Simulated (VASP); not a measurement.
The system is HfO2.

```
CELL_PARAMETERS angstrom
5.55640 0.00000 0.00000
0.00000 3.33360 0.00000
0.00000 0.00000 6.50500
ATOMIC_POSITIONS crystal
Hf 0.74868 0.75000 0.60787
Hf 0.25132 0.25000 0.39213
Hf 0.24868 0.75000 0.89213
Hf 0.75132 0.25000 0.10787
O 0.63950 0.25000 0.42340
O 0.36050 0.75000 0.57660
O 0.13950 0.25000 0.07660
O 0.86050 0.75000 0.92340
O 0.52079 0.25000 0.84145
O 0.47921 0.75000 0.15855
O 0.02079 0.25000 0.65855
O 0.97921 0.75000 0.34145
```

| Item | Value |
| --- | --- |
| Program | VASP 6.6.1 |
| Task | relaxation of cell and atoms |
| Functional | revPBE |
| Dispersion | D4 |
| Potentials or basis | VASP PAW PBE potentials, release 64 (Hf_pv, O) |
| Cutoff | 600 eV |
| k mesh | 5 × 8 × 4 |
| Occupations | fermi-dirac, width 0.05 eV |
| Spin | no spin polarisation |

At the start: pressure -4.6 GPa; volume 10.04 Å³/atom.

Question: How do energy, volume and symmetry change on relaxing?

Answer: Over 13 steps the energy falls by 2.6 meV/atom and the volume is 9.85 Å³/atom (-1.9 %); space group Pnma (No. 62, to 0.1 Å) before and after.

The path:
| step | energy change (eV) | largest force (eV/Å) | pressure (GPa) | volume (Å³) |
| --- | --- | --- | --- | --- |
| 1 | 0.0000 | 0.0589 | -4.58 | 120.49 |
| 2 | 0.0372 | 0.2524 | 7.34 | 115.56 |
| 3 | -0.0295 | 0.0733 | -0.06 | 118.49 |
| 4 | -0.0295 | 0.0756 | 0.03 | 118.45 |
| 5 | -0.0305 | 0.0298 | 0.06 | 118.36 |
| 6 | -0.0306 | 0.0426 | 0.08 | 118.31 |
| 7 | -0.0310 | 0.0238 | -0.11 | 118.36 |
| 8 | -0.0310 | 0.0233 | -0.21 | 118.38 |
| 9 | -0.0312 | 0.0207 | 0.11 | 118.23 |
| 10 | -0.0312 | 0.0208 | 0.11 | 118.23 |
| 11 | -0.0314 | 0.0123 | 0.05 | 118.24 |
| 12 | -0.0314 | 0.0166 | 0.00 | 118.24 |
| 13 | -0.0315 | 0.0031 | -0.03 | 118.24 |

Final structure:
```cif
data_structure
_symmetry_space_group_name_H-M 'P 1'
_symmetry_Int_Tables_number 1
_cell_length_a 5.5279
_cell_length_b 3.3100
_cell_length_c 6.4621
_cell_angle_alpha 90.000
_cell_angle_beta 90.000
_cell_angle_gamma 90.000
_cell_volume 118.24
loop_
_atom_site_label
_atom_site_type_symbol
_atom_site_fract_x
_atom_site_fract_y
_atom_site_fract_z
_atom_site_occupancy
Hf1 Hf 0.74798 0.75000 0.60898 1
Hf2 Hf 0.25202 0.25000 0.39102 1
Hf3 Hf 0.24798 0.75000 0.89102 1
Hf4 Hf 0.75202 0.25000 0.10898 1
O1 O 0.64007 0.25000 0.42416 1
O2 O 0.35993 0.75000 0.57584 1
O3 O 0.14007 0.25000 0.07584 1
O4 O 0.85993 0.75000 0.92416 1
O5 O 0.52175 0.25000 0.84040 1
O6 O 0.47825 0.75000 0.15960 1
O7 O 0.02175 0.25000 0.65960 1
O8 O 0.97825 0.75000 0.34040 1
```

Caveat: the PAW data sets were made with another functional, which shifts forces and pressure a little.

A run of the revPBE+D4 cell relaxation behind this (12 atoms in its input) took 22 min of wall time on one MPI rank of Intel Xeon 6975P-C (Granite Rapids). Command: `mpirun -np 1 vasp_std > vasp.out`. The host was shared with other jobs.
